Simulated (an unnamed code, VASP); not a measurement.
# AlH7: VASP beside the unnamed code

```
Al H
1.0
     3.39298    0.00000    0.00000
     0.00000    3.39298    0.00000
     0.00000    0.00000    8.44112
Al H
1 7
Cartesian
  1.6965 1.6965 1.7856
  0.3716 1.6965 6.1430
  3.0214 1.6965 6.1430
  1.6965 0.3716 6.1430
  1.6965 3.0214 6.1430
  1.6965 0.0000 1.2366
  0.0000 1.6965 1.2366
  1.6965 1.6965 3.3681
```

Alike in both runs: functional PBE; k mesh 8 × 8 × 4; occupations gaussian, width 0.02 eV; no spin polarisation.

The unnamed code relaxed the structure, and its values are those at the end. VASP's run is a single point on that final structure, the one shown.

|  | VASP | unnamed code |
| --- | --- | --- |
| version | VASP 6.6.1 | unnamed code |
| potentials or method | VASP PAW PBE potentials, release 64 (Al, H) | scalar-relativistic, plane waves, PAW |
| plane-wave cutoff (eV) | 520 | 420 |
| valence electrons in the cell | 10 | 10 |

VASP gave:

| Quantity | Value |
| --- | --- |
| gap on the k mesh at the Fermi level (eV) | 1.52 |
| least direct gap on the mesh (eV) | 3.67 |
| pressure (GPa) | -0.2 |
| rms of the force components (eV/Å) | 0.006 |

Question: What did the unnamed code give for the same quantities?

Answer: gap on the k mesh at the Fermi level (eV): 1.54; least direct gap on the mesh (eV): 3.68; pressure (GPa): 0.0; rms of the force components (eV/Å): 0.001.

With one functional, cell and mesh, what is left measures potentials, basis and numerics.

Cost of the runs:

|  | VASP | unnamed code |
| --- | --- | --- |
| wall time | not given | 9.4 s |
| run on | 1 core | 1 thread |
| processor | Intel Xeon 6975P-C (Granite Rapids) | Arm Neoverse V2 |
| launch command | `mpirun -np 1 vasp_std > vasp.out` | `dft run input.yaml --threads 1 --pin off --max-ram 2560MiB --backend cpu --events-out ev --progress --plain --runs-dir out` |

Each time is that of a single run on a host shared with other jobs, which can slow it. The unnamed code's time covers its whole relaxation, of 2 steps. The unnamed code was a development build.
